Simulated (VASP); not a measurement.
# TiB2 (AlB2 type) (P6/mmm) in VASP: a series of runs

The runs below take TiB2 (AlB2 type) through single point, relaxation of shape and atoms at fixed volume, with r2SCAN.

All numbers are computed with VASP 6.6.1; they aren't measurements. Logs are shortened: lines on timing, memory, paths and dates and some standing lists are left out, and cuts for length are marked.

## (1) The cell of the first run

The structure is hexagonal, space group P6/mmm (No. 191). The conventional cell has a = 3.025 Å, b = 3.025 Å, c = 3.223 Å, α = 90.00°, β = 90.00°, γ = 120.00°. Within 3.3 Å of Ti (site symmetry 6/mmm) lie 12 B at 2.38 Å and 8 Ti at 3.02 to 3.22 Å. B (site symmetry -6m2) has 3 B at 1.75 Å and 6 Ti at 2.38 Å within 2.4 Å.

## (2) Single point, r2SCAN (8.51 Å³/atom)

POSCAR

```
TiB2
1.0
    3.0247053757      0.0000000000      0.0000000000
   -1.5123526878      2.6194716943      0.0000000000
    0.0000000000      0.0000000000      3.2229611804
Ti B
1 2
Direct
    0.0000000000      0.0000000000      0.0000000000
    0.3333333333      0.6666666667      0.5000000000
    0.6666666667      0.3333333333      0.5000000000
```

INCAR.step1

```
SYSTEM = TiB2
  ALGO = Normal
  EDIFF = 1E-4
  ENCUT = 520
  GGA = PE
  ISMEAR = -1
  LASPH = .TRUE.
  LCHARG = .FALSE.
  LREAL = .FALSE.
  LWAVE = .TRUE.
  NBANDS = 16
  NELM = 100
  PREC = Accurate
  SIGMA = 0.08
```

INCAR.step2

```
SYSTEM = TiB2
  ALGO = Normal
  EDIFF = 1E-6
  ENCUT = 520
  ISIF = 2
  ISMEAR = -1
  ISTART = 1
  LASPH = .TRUE.
  LCHARG = .FALSE.
  LMIXTAU = .TRUE.
  LREAL = .FALSE.
  LWAVE = .FALSE.
  METAGGA = R2SCAN
  NBANDS = 16
  NELM = 100
  PREC = Accurate
  SIGMA = 0.08
```

KPOINTS

```
k-points
0
G
  12 12 10
  0 0 0
```

Potentials or basis: VASP PAW PBE potentials, release 64 (Ti_sv, B).

The run is started by

```bash
$ cat potpaw_PBE.64/Ti_sv/POTCAR potpaw_PBE.64/B/POTCAR > POTCAR
$ cp INCAR.step1 INCAR
$ mpirun -np 1 vasp_std > vasp.out
$ cp INCAR.step2 INCAR
$ mpirun -np 1 vasp_std > vasp.out
```

OUTCAR:

```text
SYSTEM = TiB2
   EDIFF = 1E-6
   ENCUT = 520
   ISIF = 2
   ISMEAR = -1
   ISTART = 1
   LASPH = .TRUE.
   LREAL = .FALSE.
   METAGGA = R2SCAN
   NELM = 100
   PREC = Accurate

 ion  position               nearest neighbor table
   1  0.000  0.000  0.000-   2 2.38   3 2.38   2 2.38   3 2.38   2 2.38   2 2.38   3 2.38   3 2.38
                             3 2.38   3 2.38   2 2.38   2 2.38
   2  0.333  0.667  0.500-   3 1.75   3 1.75   3 1.75   1 2.38   1 2.38   1 2.38   1 2.38   1 2.38
                             1 2.38
   3  0.667  0.333  0.500-   2 1.75   2 1.75   2 1.75   1 2.38   1 2.38   1 2.38   1 2.38   1 2.38
                             1 2.38

  LATTYP: Found a hexagonal cell.
 ALAT       =     3.0247053757
 C/A-ratio  =     1.0655454929

  Lattice vectors:

 A1 = (   3.0247053757,   0.0000000000,   0.0000000000)
 A2 = (  -1.5123526878,   2.6194716943,   0.0000000000)
 A3 = (   0.0000000000,   0.0000000000,   3.2229611804)

Analysis of symmetry for initial positions (statically):
=====================================================================
 Subroutine PRICEL returns:
 Original cell was already a primitive cell.

 Routine SETGRP: Setting up the symmetry group for a
 hexagonal supercell.

 Subroutine GETGRP returns: Found 24 space group operations
 (whereof 24 operations were pure point group operations)
 out of a pool of 24 trial point group operations.

The static configuration has the point symmetry D_6h.

Analysis of symmetry for dynamics (positions and initial velocities):
=====================================================================
 Subroutine PRICEL returns:
 Original cell was already a primitive cell.

 Routine SETGRP: Setting up the symmetry group for a
 hexagonal supercell.

 Subroutine GETGRP returns: Found 24 space group operations
 (whereof 24 operations were pure point group operations)
 out of a pool of 24 trial point group operations.

The dynamic configuration has the point symmetry D_6h.

 Subroutine INISYM returns: Found 24 space group operations
 (whereof 24 operations are pure point group operations),
 and found     1 'primitive' translations

----------------------------------------------------------------------------------------

                                     Primitive cell

  volume of cell :      25.5359

  direct lattice vectors                    reciprocal lattice vectors
     3.024705376  0.000000000  0.000000000     0.330610713  0.190878184  0.000000000
    -1.512352688  2.619471694  0.000000000     0.000000000  0.381756368  0.000000000
     0.000000000  0.000000000  3.222961180     0.000000000  0.000000000  0.310273672
[... 90 lines left out ...]
   IBRION =     -1    ionic relax: 0-MD 1-quasi-New 2-CG
   NFREE  =      0    steps in history (QN), initial steepest desc. (CG)
   ISIF   =      2    stress and relaxation
   ISYM   =      2    0-nonsym 1-usesym 2-fastsym
   POTIM  = 0.5000    time-step for ionic-motion
   TEBEG  =    0.0;   TEEND  =   0.0 temperature during run
   PSTRESS=    0.0 pullay stress
   NELECT =      18.0000    total number of electrons
   NUPDOWN=      -1.0000    fix difference up-down
   EMIN   =  10.00;   EMAX   =-10.00  energy-range for DOS
   EFERMI =   0.00;   METHOD = LEGACY
   ISMEAR =    -1;   SIGMA  =   0.08  broadening in eV -4-tet -1-fermi 0-gaus
   EFERMI_NEDOS =   21; number of points for ismear=-14 and -15
   IALGO  =     38    algorithm
   IMIX   =      4    mixing-type and parameters
     AMIX     =   0.40;   BMIX     =  1.00
     AMIX_MAG =   1.60;   BMIX_MAG =  1.00
  volume/ion in A,a.u.               =       8.51        57.44
  Fermi-wavevector in a.u.,A,eV,Ry     =   1.456963  2.753260 28.881628  2.122740
  Thomas-Fermi vector in A             =   2.573819
   LORBIT       =      0    0 simple, 1 ext, 2 COOP (PROOUT), +10 PAW based schemes
   METAGGA = R2SCAN    functional components
   LHFCALC =     F    Hartree Fock is set to
   AEXX    =    0.0000 exact exchange contribution
   IVDW    =     0    specifies the selected vdW correction
   LEPSILON=     F    determine dielectric tensor
   LRPA    =     F    only Hartree local field effects (RPA)
 non-spin polarized calculation
  energy-cutoff  :      520.00
  volume of cell :       25.54
 maximum number of plane-waves:       719
 NGX is ok and might be reduce to    24
   NGX = 11   NGY = 11   NGZ = 11

 number of electron      18.0000002 magnetization

 Free energy of the ion-electron system (eV)
  ---------------------------------------------------
  ext. energy  EPLUGINS =         0.00000000
  ---------------------------------------------------
  free energy    TOTEN  =       -30.97646780 eV

  energy without entropy =      -30.96902945  energy(sigma->0) =      -30.97274863

 E-fermi :  10.2068     XC(G=0): -13.7688

 val. band max:       10.1643074259   @ k =   0.0833   0.0833   0.3000
 cond. band min:      10.2156946966   @ k =   0.0833   0.0000   0.3000
 fundamental gap:      0.0513872707
 Fermi energy:        10.2068025708

 k-point     1 :       0.0000    0.0000    0.0000
  band No.  band energies     occupation
      1     -49.1891      2.00000
      2     -24.5038      2.00000
      3     -24.1739      2.00000
      4     -24.1738      2.00000
      5      -4.3146      2.00000
      6       7.4128      2.00000
[... 433 lines left out ...]
      3     -24.4653      2.00000
      4     -24.2456      2.00000
      5      -2.0998      2.00000
      6       3.0249      2.00000
[... 8 lines left out ...]
     15      18.1869      0.00000
     16      20.1087      0.00000

 [... further k-points ...]

------------------------ aborting loop because EDIFF is reached ----------------------------------------

  FORCE on cell =-STRESS in cart. coord.  units (eV):
  Direction    XX          YY          ZZ          XY          YZ          ZX
  --------------------------------------------------------------------------------------
  -------------------------------------------------------------------------------------
  Total        0.1241398      0.1241398      0.1501847      0.0000000      0.0000000      0.0000000
  in kB        7.7887850      7.7887850      9.4228986      0.0000000      0.0000000      0.0000000
  external PRESSURE =       8.3334895 kB  Pullay stress =       0.0000000 kB

 VOLUME and BASIS-vectors are now :
 -----------------------------------------------------------------------------
  energy-cutoff  :      520.00
  volume of cell :       25.54
      direct lattice vectors                 reciprocal lattice vectors
     3.024705376  0.000000000  0.000000000     0.330610713  0.190878184  0.000000000
    -1.512352688  2.619471694  0.000000000     0.000000000  0.381756368  0.000000000
     0.000000000  0.000000000  3.222961180     0.000000000  0.000000000  0.310273672

 POSITION                                       TOTAL-FORCE (eV/Angst)
 -----------------------------------------------------------------------------------
      0.00000      0.00000      0.00000        -0.000000      0.000000      0.000000
     -0.00000      1.74631      1.61148         0.000000     -0.000000     -0.000000
      1.51235      0.87316      1.61148        -0.000000      0.000000      0.000000
 -----------------------------------------------------------------------------------
    total drift:                               -0.000000      0.000000      0.000000

  FREE ENERGIE OF THE ION-ELECTRON SYSTEM (eV)
  ---------------------------------------------------
  free  energy   TOTEN  =       -30.9764678024 eV

  energy  without entropy=      -30.9690294524  energy(sigma->0) =      -30.97274863
```

OUTCAR.step1:

```text
SYSTEM = TiB2
   EDIFF = 1E-4
   ENCUT = 520
   GGA = PE
   ISMEAR = -1
   LASPH = .TRUE.
   LREAL = .FALSE.
   NELM = 100
[... 682 lines left out ...]
      0.00000      0.00000      0.00000         0.000000     -0.000000      0.000000
     -0.00000      1.74631      1.61148        -0.000000      0.000000     -0.000000
      1.51235      0.87316      1.61148         0.000000     -0.000000      0.000000
 -----------------------------------------------------------------------------------
    total drift:                               -0.000000      0.000000      0.000000

  FREE ENERGIE OF THE ION-ELECTRON SYSTEM (eV)
  ---------------------------------------------------
  free  energy   TOTEN  =       -24.4328977280 eV

  energy  without entropy=      -24.4248833825  energy(sigma->0) =      -24.42889056
```

OSZICAR.step1:

```text
N       E                     dE             d eps       ncg     rms          rms(c)
DAV:   1     0.123325348954E+03    0.12333E+03   -0.90855E+03  3656   0.129E+03
DAV:   2    -0.224936365996E+02   -0.14582E+03   -0.14089E+03  4024   0.341E+02
DAV:   3    -0.294487149490E+02   -0.69551E+01   -0.68731E+01  5224   0.734E+01
DAV:   4    -0.296020382127E+02   -0.15332E+00   -0.15320E+00  4448   0.960E+00
DAV:   5    -0.296063858244E+02   -0.43476E-02   -0.43474E-02  5304   0.137E+00    0.168E+01
DAV:   6    -0.244416505392E+02    0.51647E+01   -0.20648E+01  5224   0.485E+01    0.380E+00
DAV:   7    -0.244314410377E+02    0.10210E-01   -0.10576E+00  3888   0.116E+01    0.335E+00
DAV:   8    -0.244342699462E+02   -0.28289E-02   -0.78593E-02  5800   0.234E+00    0.791E-01
DAV:   9    -0.244333589740E+02    0.91097E-03   -0.33418E-02  4544   0.232E+00    0.262E-01
DAV:  10    -0.244328722984E+02    0.48668E-03   -0.24523E-03  4800   0.597E-01    0.650E-02
DAV:  11    -0.244328977280E+02   -0.25430E-04   -0.52625E-04  4704   0.261E-01
   1 F= -.24432898E+02 E0= -.24428891E+02  d E =-.801435E-02
```

It took 2.1 min on 1 thread of Intel Xeon 8259CL, shared host; peak memory 0.18 GiB.

Results:

- Free energy: -30.9765 eV
- Pressure: 0.8 GPa
- Band gap on the k mesh: zero (bands 9 and 10 overlap by 0.61 eV)

Stress tensor (GPa, compression positive):
```
0.78 0.00 0.00
0.00 0.78 0.00
0.00 0.00 0.94
```

Caveat: the PAW data sets were made with another functional, which shifts forces and pressure a little.

## (3) Relaxation of shape and atoms at fixed volume, r2SCAN

This run uses another cell than the first one, of 5.28 Å³/atom.

POSCAR

```
TiB2
1.0
    2.5791720157      0.0000000000      0.0000000000
   -1.2895860078      2.2336284864      0.0000000000
    0.0000000000      0.0000000000      2.7482251168
Ti B
1 2
Direct
    0.0000000000      0.0000000000      0.0000000000
    0.3333333333      0.6666666667      0.5000000000
    0.6666666667      0.3333333333      0.5000000000
```

INCAR.step1

```
SYSTEM = TiB2
ALGO = Normal
EDIFF = 1E-4
ENCUT = 600
GGA = PE
ISMEAR = -1
LASPH = .True.
LCHARG = .False.
LREAL = .False.
LWAVE = .True.
NELM = 80
PREC = Accurate
SIGMA = 0.08
```

INCAR.step2

```
SYSTEM = TiB2
ALGO = Normal
EDIFF = 1E-7
EDIFFG = -0.005
ENCUT = 600
IBRION = 2
ISIF = 4
ISMEAR = -1
ISTART = 1
LASPH = .True.
LCHARG = .False.
LMIXTAU = .True.
LREAL = .False.
LWAVE = .False.
METAGGA = R2SCAN
NELM = 80
NSW = 50
PREC = Accurate
SIGMA = 0.08
```

KPOINTS

```
k-points
0
Gamma
  12 12 10
  0 0 0
```

Potentials or basis: VASP PAW PBE potentials, release 64 (Ti_sv, B).

The run is started by

```bash
$ cat potpaw_PBE.64/Ti_sv/POTCAR potpaw_PBE.64/B/POTCAR > POTCAR
$ cp INCAR.step1 INCAR
$ mpirun -np 1 vasp_std > vasp.out
$ cp INCAR.step2 INCAR
$ mpirun -np 1 vasp_std > vasp.out
```

Wall time 5.8 min (1 thread of Intel Xeon 8259CL, shared host); peak memory 0.17 GiB.

The run converged. Its results:

```
Free energy               : -24.5579 eV
Energy gained by relaxing : 24.6 meV/atom
Ionic steps               : 3
Pressure after relaxing   : 309.5 GPa
Band gap on the k mesh    : zero (bands 9 and 10 overlap by 1.60 eV)
```

Stress tensor (GPa, compression positive):
```
309.41   0.00   0.00
  0.00 309.41   0.00
  0.00   0.00 309.62
```

The path:
| step | energy change (eV) | largest force (eV/Å) | pressure (GPa) | volume (Å³) |
| --- | --- | --- | --- | --- |
| 1 | 0.0000 | 0.0000 | 312.21 | 15.83 |
| 2 | -0.0588 | 0.0000 | 308.40 | 15.83 |
| 3 | -0.0737 | 0.0000 | 309.48 | 15.83 |

Final structure:
```
Ti B
1.0
     2.62247    0.00000    0.00000
    -1.31123    2.27113    0.00000
     0.00000    0.00000    2.65823
Ti B
1 2
Direct
  0.00000 0.00000 0.00000
  0.33333 0.66667 0.50000
  0.66667 0.33333 0.50000
```

Levels at points of the mesh, in eV from the Fermi level:
| k point | band 7 | band 8 | band 9 | band 10 | band 11 | band 12 |
| --- | --- | --- | --- | --- | --- | --- |
| (0.00, 0.00, 0.00) | -4.55 | -3.66 | -1.31 | 3.92 | 3.92 | 7.46 |
| (0.50, 0.00, 0.00) | -4.65 | -4.07 | -4.05 | 2.80 | 5.13 | 5.76 |
| (0.00, 0.00, 0.50) | -0.89 | -0.89 | -0.81 | -0.81 | 0.71 | 0.71 |
| (0.50, 0.00, 0.50) | -7.39 | -6.16 | -2.57 | 5.67 | 5.70 | 9.17 |

Caveat: the PAW data sets were made with another functional, which shifts forces and pressure a little.

The gap in the log of VASP goes by the Fermi energy; the results here count the filled bands.